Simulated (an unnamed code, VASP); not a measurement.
Li4Zr3O: VASP beside the unnamed code

```xyz
8
Lattice="3.0547 0.0000 0.0000 -1.5274 2.6455 0.0000 0.0000 0.0000 16.7055" Properties=species:S:1:pos:R:3 pbc="T T T"
Li    0.0000    0.0000   14.3667
Li    1.5274    0.8818    7.3003
Li    0.0000    1.7636    9.6558
Li    1.5274    0.8818   12.0113
Zr    0.0000    1.7636    0.0000
Zr    1.5274    0.8818    2.4557
Zr    0.0000    1.7636    4.8947
O     0.0000    0.0000    1.2195
```

Alike in both runs: task relaxation of cell and atoms; functional PBE; k mesh 6 × 6 × 1; occupations gaussian, width 0.2 eV; no spin polarisation.

```csv
,VASP,unnamed code
version,VASP 6.6.1,unnamed code
potentials or method,"VASP PAW PBE potentials, release 64 (Li_sv, Zr_sv, O), cutoff 600 eV","scalar-relativistic, plane waves, PAW"
valence electrons in the cell,54,54
```

|  | VASP | unnamed code | unnamed code less VASP |
| --- | --- | --- | --- |
| gap on the k mesh at the Fermi level, each at its own relaxed structure (eV) | none | none | - |
| relaxed volume (Å³/atom) | 19.88 | 19.63 | -0.247 |
| relaxed length of the cell vector where the two differ most in proportion (Å) | 17.839 | 17.575 | -0.2642 |

A gap of «none» marks a metal or a gap that the smearing closes.

The k mesh is coarse, so the values compare programs but aren't converged. Noted on VASP's run: the cutoff is under 1.25 times that of the potentials, so the pressure is a little rough; the volume moved by over 15 %.

Cost of the runs:

- unnamed code: 9.1 s of wall time on 1 thread of an Intel Xeon 6975P-C (Granite Rapids), started by `dft run input.yaml --threads 1 --pin off --max-ram 2560MiB --backend cpu --events-out ev --progress --plain --runs-dir out`.

Each time is that of a single run on a shared host, so it is rough. The unnamed code's time covers its whole relaxation, of 5 steps. The unnamed code was a development build.
